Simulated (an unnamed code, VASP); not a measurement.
Two plane-wave programs on Ag2Sb3

```
CELL_PARAMETERS angstrom
4.66154 0.00000 0.00000
-2.33077 4.03702 0.00000
0.00000 0.00000 6.85379
ATOMIC_POSITIONS crystal
Ag 0.33333 0.66667 0.20212
Ag 0.66667 0.33333 0.79788
Sb 0.00000 0.00000 0.00000
Sb 0.33333 0.66667 0.64581
Sb 0.66667 0.33333 0.35419
```

Alike in both runs: functional PBE; k mesh 6 × 6 × 4; occupations gaussian, width 0.1 eV; no spin polarisation.

The unnamed code relaxed the structure, and its values are those at the end. VASP's run is a single point on that final structure, the one shown.

|  | VASP | unnamed code |
| --- | --- | --- |
| version | VASP 6.6.1 | unnamed code |
| potentials or method | VASP PAW PBE potentials, release 64 (Ag, Sb) | scalar-relativistic, plane waves, PAW |
| plane-wave cutoff (eV) | 500 | 420 |
| valence electrons in the cell | 37 | 83 |

```csv
,VASP,unnamed code,unnamed code less VASP
gap on the k mesh at the Fermi level (eV),none,none,-
pressure (GPa),-0.1,0.0,+0.11
rms of the force components (eV/Å),0.009,0.010,+0.0006
```

A gap of «none» marks a metal or a gap that the smearing closes. VASP's potentials hold 37 valence electrons a cell and the unnamed code's 83, so a difference there can come from the potentials and not from the codes.

Spin-orbit coupling is off throughout.

How long it took:

|  | unnamed code | VASP |
| --- | --- | --- |
| wall time | 62 s | not given |
| run on | 1 thread | 1 core |
| processor | Arm Neoverse V1 | AMD EPYC 7R43 (Zen 3) |
| launch command | `dft run input.yaml --threads 1 --pin off --max-ram 2560MiB --backend cpu --events-out ev --progress --plain --runs-dir out` | `mpirun -np 1 vasp_std > vasp.out` |

Each time is that of a single run on a host shared with other jobs, which can slow it. The unnamed code's time covers its whole relaxation, of 6 steps. The unnamed code was a development build. These times show the scale of the cost.
